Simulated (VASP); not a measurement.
# Ir4Ru (P6_3/mmc) in VASP: single point with PBE

Aim: the single point of Ir4Ru with PBE.

Everything below comes from runs of VASP 6.6.1. Logs are shortened: lines on timing, memory, paths and dates and some standing lists are left out, and cuts for length are marked.

## (1) The cell of the first run

The structure is hexagonal, space group P6_3/mmc (No. 194). Conventional cell: a = 2.766 Å, b = 2.766 Å, c = 21.784 Å, α = 90.00°, β = 90.00°, γ = 120.00°. Within 3.5 Å of Ru (site symmetry -6m2) lie 6 Ir at 2.66 Å and 6 Ru at 2.77 Å. Ir (site symmetry 3m) has 12 Ir at 2.71 to 2.77 Å within 3.6 Å. Within 3.5 Å of Ir (site symmetry 3m) lie 3 Ru at 2.66 Å and 9 Ir at 2.74 to 2.77 Å.

## (2) Single point, PBE, collinear spin, ferromagnetic start

INCAR reads:

```
PREC = Accurate
ENCUT = 500
EDIFF = 1E-6
ISMEAR = 0
SIGMA = 0.1
LREAL = F
LASPH = T
NELM = 200
ALGO = Normal
ISIF = 2
LWAVE = F
LCHARG = T
ISPIN = 2
MAGMOM = 1 1 1 1 1 1 1 1 1 1
LORBIT = 11
LMAXMIX = 4
GGA = PE
LELF = T
LVHAR = T
NBANDS = 65
GGA_COMPAT = F
```

KPOINTS reads:

```
Automatic mesh
0
Gamma
  6 6 1
```

POSCAR reads:

```
Ir4Ru
1.0
    2.7661270700      0.0000000000      0.0000000000
   -1.3830635350      2.3955363127      0.0000000000
    0.0000000000      0.0000000000     21.7843283739
Ru Ir
2 8
Direct
    0.3333333333      0.6666666667      0.7500000000
    0.6666666667      0.3333333333      0.2500000000
    0.3333333333      0.6666666667      0.9496804873
    0.3333333333      0.6666666667      0.1522588712
    0.3333333333      0.6666666667      0.3477411288
    0.3333333333      0.6666666667      0.5503195127
    0.6666666667      0.3333333333      0.0503195127
    0.6666666667      0.3333333333      0.4496804873
    0.6666666667      0.3333333333      0.6522588712
    0.6666666667      0.3333333333      0.8477411288
```

Potentials or basis: VASP PAW PBE potentials, release 64 (Ru_pv, Ir).

Command:

```console
$ cat potpaw_PBE.64/Ru_pv/POTCAR potpaw_PBE.64/Ir/POTCAR > POTCAR
$ mpirun -np 1 vasp_std > vasp.out
```

OUTCAR:

```text
PREC = Accurate
   ENCUT = 500
   EDIFF = 1E-6
   ISMEAR = 0
   LREAL = F
   LASPH = T
   NELM = 200
   ISIF = 2
   ISPIN = 2
   LORBIT = 11
   GGA = PE

 ion  position               nearest neighbor table
   1  0.333  0.667  0.750-   9 2.66  10 2.66   9 2.66  10 2.66   9 2.66  10 2.66
   2  0.667  0.333  0.250-   4 2.66   5 2.66   4 2.66   5 2.66   4 2.66   5 2.66
   3  0.333  0.667  0.950-   7 2.71   7 2.71   7 2.71  10 2.74  10 2.74  10 2.74
   4  0.333  0.667  0.152-   2 2.66   2 2.66   2 2.66   7 2.74   7 2.74   7 2.74
   5  0.333  0.667  0.348-   2 2.66   2 2.66   2 2.66   8 2.74   8 2.74   8 2.74
   6  0.333  0.667  0.550-   8 2.71   8 2.71   8 2.71   9 2.74   9 2.74   9 2.74
   7  0.667  0.333  0.050-   3 2.71   3 2.71   3 2.71   4 2.74   4 2.74   4 2.74
   8  0.667  0.333  0.450-   6 2.71   6 2.71   6 2.71   5 2.74   5 2.74   5 2.74
   9  0.667  0.333  0.652-   1 2.66   1 2.66   1 2.66   6 2.74   6 2.74   6 2.74
  10  0.667  0.333  0.848-   1 2.66   1 2.66   1 2.66   3 2.74   3 2.74   3 2.74

  LATTYP: Found a hexagonal cell.
 ALAT       =     2.7661270700
 C/A-ratio  =     7.8753896053

  Lattice vectors:

 A1 = (   2.7661270700,   0.0000000000,   0.0000000000)
 A2 = (  -1.3830635350,   2.3955363127,   0.0000000000)
 A3 = (   0.0000000000,   0.0000000000,  21.7843283739)

Analysis of symmetry for initial positions (statically):
=====================================================================
 Subroutine PRICEL returns:
 Original cell was already a primitive cell.

 Routine SETGRP: Setting up the symmetry group for a
 hexagonal supercell.

 Subroutine GETGRP returns: Found 24 space group operations
 (whereof 12 operations were pure point group operations)
 out of a pool of 24 trial point group operations.

The static configuration has the point symmetry D_3d.
 The point group associated with its full space group is D_6h.

Analysis of symmetry for dynamics (positions and initial velocities):
=====================================================================
 Subroutine PRICEL returns:
 Original cell was already a primitive cell.

 Routine SETGRP: Setting up the symmetry group for a
 hexagonal supercell.

 Subroutine GETGRP returns: Found 24 space group operations
 (whereof 12 operations were pure point group operations)
 out of a pool of 24 trial point group operations.

The dynamic configuration has the point symmetry D_3d.
 The point group associated with its full space group is D_6h.

Analysis of structural, dynamic, and magnetic symmetry:
=====================================================================
 Subroutine PRICEL returns:
 Original cell was already a primitive cell.

 Routine SETGRP: Setting up the symmetry group for a
 hexagonal supercell.

 Subroutine GETGRP returns: Found 24 space group operations
 (whereof 12 operations were pure point group operations)
 out of a pool of 24 trial point group operations.

The overall configuration has the point symmetry D_3d.
 The point group associated with its full space group is D_6h.

 Subroutine INISYM returns: Found 24 space group operations
 (whereof 12 operations are pure point group operations),
 and found     1 'primitive' translations

----------------------------------------------------------------------------------------

                                     Primitive cell

  volume of cell :     144.3508

  direct lattice vectors                    reciprocal lattice vectors
     2.766127070  0.000000000  0.000000000     0.361516291  0.208721528  0.000000000
    -1.383063535  2.395536313  0.000000000     0.000000000  0.417443056  0.000000000
     0.000000000  0.000000000 21.784328374     0.000000000  0.000000000  0.045904560

  length of vectors
     2.766127070  2.766127070 21.784328374     0.417443056  0.417443056  0.045904560

  position of ions in fractional coordinates (direct lattice)
     0.333333333  0.666666667  0.750000000
     0.666666667  0.333333333  0.250000000
     0.333333333  0.666666667  0.949680487
     0.333333333  0.666666667  0.152258871
     0.333333333  0.666666667  0.347741129
     0.333333333  0.666666667  0.550319513
     0.666666667  0.333333333  0.050319513
     0.666666667  0.333333333  0.449680487
     0.666666667  0.333333333  0.652258871
     0.666666667  0.333333333  0.847741129

[... 55 lines left out ...]
   NGXF,Y,Z  is equivalent  to a cutoff of  24.04, 24.04, 24.42 a.u.
 SYSTEM =  unknown system
   PREC   = accura    normal or accurate (medium, high low for compatibility)
   ISTART =      0    job   : 0-new  1-cont  2-samecut
   ICHARG =      2    charge: 1-file 2-atom 10-const
   ISPIN  =      2    spin polarized calculation?
   LNONCOLLINEAR =      F non collinear calculations
   LSORBIT =      F    spin-orbit coupling
   LASPH  =      T    aspherical Exc in radial PAW
   ENCUT  =  500.0 eV  36.75 Ry    6.06 a.u.   5.04  5.04 39.72*2*pi/ulx,y,z
   NELM   =    200;   NELMIN=  2; NELMDL= -5     # of ELM steps
   EDIFF  = 0.1E-05   stopping-criterion for ELM
   LREAL  =      F    real-space projection
[... 7 lines left out ...]
   TEBEG  =    0.0;   TEEND  =   0.0 temperature during run
   PSTRESS=    0.0 pullay stress
   NELECT =     100.0000    total number of electrons
   NUPDOWN=      -1.0000    fix difference up-down
   EMIN   =  10.00;   EMAX   =-10.00  energy-range for DOS
   EFERMI =   0.00;   METHOD = LEGACY
   ISMEAR =     0;   SIGMA  =   0.10  broadening in eV -4-tet -1-fermi 0-gaus
   EFERMI_NEDOS =   21; number of points for ismear=-14 and -15
   IALGO  =     38    algorithm
   IMIX   =      4    mixing-type and parameters
     AMIX     =   0.40;   BMIX     =  1.00
     AMIX_MAG =   1.60;   BMIX_MAG =  1.00
  volume/ion in A,a.u.               =      14.44        97.41
  Fermi-wavevector in a.u.,A,eV,Ry     =   1.448556  2.737373 28.549283  2.098313
  Thomas-Fermi vector in A             =   2.566383
   LORBIT       =     11    0 simple, 1 ext, 2 COOP (PROOUT), +10 PAW based schemes
   GGA     = PE    functional components
   LHFCALC =     F    Hartree Fock is set to
   AEXX    =    0.0000 exact exchange contribution
   IVDW    =     0    specifies the selected vdW correction
   LEPSILON=     F    determine dielectric tensor
   LRPA    =     F    only Hartree local field effects (RPA)
 spin polarized calculation
 Gauss-broadening in eV      SIGMA  =   0.10
  energy-cutoff  :      500.00
  volume of cell :      144.35
 maximum number of plane-waves:      3705
   NGX = 11   NGY = 11   NGZ = 79

 number of electron     100.0000000 magnetization      10.0000000

 number of electron      99.9999996 magnetization       0.0025071

 number of electron      99.9999996 magnetization      -0.0032642

 Free energy of the ion-electron system (eV)
  ---------------------------------------------------
  ext. energy  EPLUGINS =         0.00000000
  ---------------------------------------------------
  free energy    TOTEN  =       -88.72597211 eV

  energy without entropy =      -88.67008696  energy(sigma->0) =      -88.69802954

 E-fermi :  10.4898     XC(G=0): -13.8414

 val. band max:       10.4776815115   @ k =   0.1667   0.1667   0.0000
 cond. band min:      10.5028890058   @ k =   0.3333   0.0000   0.0000
 fundamental gap:      0.0252074944
 Fermi energy:        10.4897600552

 spin component 1

 k-point     1 :       0.0000    0.0000    0.0000
  band No.  band energies     occupation
      1     -32.9771      1.00000
      2     -32.9771      1.00000
      3     -32.4877      1.00000
      4     -32.4877      1.00000
      5     -32.4877      1.00000
      6     -32.4877      1.00000
[... 444 lines left out ...]
     61      15.8562      0.00000
     62      15.8562      0.00000
 Fermi energy:        10.4897600552

 spin component 2

 k-point     1 :       0.0000    0.0000    0.0000
  band No.  band energies     occupation
      1     -32.9766      1.00000
      2     -32.9765      1.00000
      3     -32.4872      1.00000
      4     -32.4872      1.00000
      5     -32.4872      1.00000
      6     -32.4872      1.00000
[... 444 lines left out ...]
     61      15.8561      0.00000
     62      15.8561      0.00000
 [bands above 62 left out]

------------------------ aborting loop because EDIFF is reached ----------------------------------------

  FORCE on cell =-STRESS in cart. coord.  units (eV):
  Direction    XX          YY          ZZ          XY          YZ          ZX
  --------------------------------------------------------------------------------------
  -------------------------------------------------------------------------------------
  Total        0.2839254      0.2839254      0.3477664      0.0000000      0.0000000      0.0000000
  in kB        3.1513442      3.1513442      3.8599277      0.0000000      0.0000000      0.0000000
  external PRESSURE =       3.3875387 kB  Pullay stress =       0.0000000 kB

 VOLUME and BASIS-vectors are now :
 -----------------------------------------------------------------------------
  energy-cutoff  :      500.00
  volume of cell :      144.35
      direct lattice vectors                 reciprocal lattice vectors
     2.766127070  0.000000000  0.000000000     0.361516291  0.208721528  0.000000000
    -1.383063535  2.395536313  0.000000000     0.000000000  0.417443056  0.000000000
     0.000000000  0.000000000 21.784328374     0.000000000  0.000000000  0.045904560

 POSITION                                       TOTAL-FORCE (eV/Angst)
 -----------------------------------------------------------------------------------
     -0.00000      1.59702     16.33825         0.000000     -0.000000      0.000000
      1.38306      0.79851      5.44608        -0.000000      0.000000      0.000000
     -0.00000      1.59702     20.68815         0.000000     -0.000000      0.001740
     -0.00000      1.59702      3.31686         0.000000      0.000000      0.023296
     -0.00000      1.59702      7.57531         0.000000      0.000000     -0.023296
     -0.00000      1.59702     11.98834         0.000000     -0.000000     -0.001740
      1.38306      0.79851      1.09618        -0.000000      0.000000     -0.001740
      1.38306      0.79851      9.79599        -0.000000      0.000000      0.001740
      1.38306      0.79851     14.20902        -0.000000      0.000000      0.023296
      1.38306      0.79851     18.46747        -0.000000     -0.000000     -0.023296
 -----------------------------------------------------------------------------------
    total drift:                               -0.000000      0.000000     -0.000000

  FREE ENERGIE OF THE ION-ELECTRON SYSTEM (eV)
  ---------------------------------------------------
  free  energy   TOTEN  =       -88.7259721143 eV

  energy  without entropy=      -88.6700869592  energy(sigma->0) =      -88.69802954

 total charge

# of ion       s       p       d       tot
------------------------------------------
    1        0.377   6.305   5.922  12.604
    2        0.377   6.305   5.922  12.604
    3        0.654   0.693   6.953   8.300
    4        0.675   0.706   6.943   8.325
    5        0.675   0.706   6.943   8.325
    6        0.654   0.693   6.953   8.300
    7        0.654   0.693   6.953   8.300
    8        0.654   0.693   6.953   8.300
    9        0.675   0.706   6.943   8.325
   10        0.675   0.706   6.943   8.325
--------------------------------------------------
tot          6.070  18.207  67.430  91.707

 magnetization (x)

# of ion       s       p       d       tot
------------------------------------------
    1       -0.000   0.000   0.000   0.001
    2       -0.000   0.000   0.000   0.001
    3       -0.000  -0.000  -0.000  -0.000
    4       -0.000   0.000  -0.000  -0.000
    5       -0.000   0.000  -0.000  -0.000
    6       -0.000  -0.000  -0.000  -0.000
    7       -0.000  -0.000  -0.000  -0.000
    8       -0.000  -0.000  -0.000  -0.000
    9       -0.000   0.000  -0.000  -0.000
   10       -0.000   0.000  -0.000  -0.000
--------------------------------------------------
tot         -0.000   0.000  -0.001  -0.001
```

It took 4.8 min on 1 thread of Oxide Virtual Turin-like, shared host; peak memory 0.3 GiB.

What came out:

```yaml
Free_energy: -88.7260 eV
Pressure: 0.3 GPa
Largest_force: 0.023 eV/Å
Band_gap_on_the_k_mesh: zero (filled and empty bands overlap)
Net_moment: 0.00 μB per cell
Valence_electrons_inside_the_program's_atomic_spheres: Ru 12.60; Ir 8.30, 8.32 (each value once)
```

Forces on the atoms (eV/Å):
```
Ru   0.000  0.000  0.000
Ru   0.000  0.000  0.000
Ir   0.000  0.000  0.002
Ir   0.000  0.000  0.023
Ir   0.000  0.000 -0.023
Ir   0.000  0.000 -0.002
Ir   0.000  0.000 -0.002
Ir   0.000  0.000  0.002
Ir   0.000  0.000  0.023
Ir   0.000  0.000 -0.023
```

Caveat: the k points lie up to 0.44 Å⁻¹ apart, too coarse for converged energies and pressures of a metal; spin-orbit coupling is left out, which moves the levels of the heavy elements.

The gap in the log of VASP goes by the Fermi energy; the results here count the filled bands.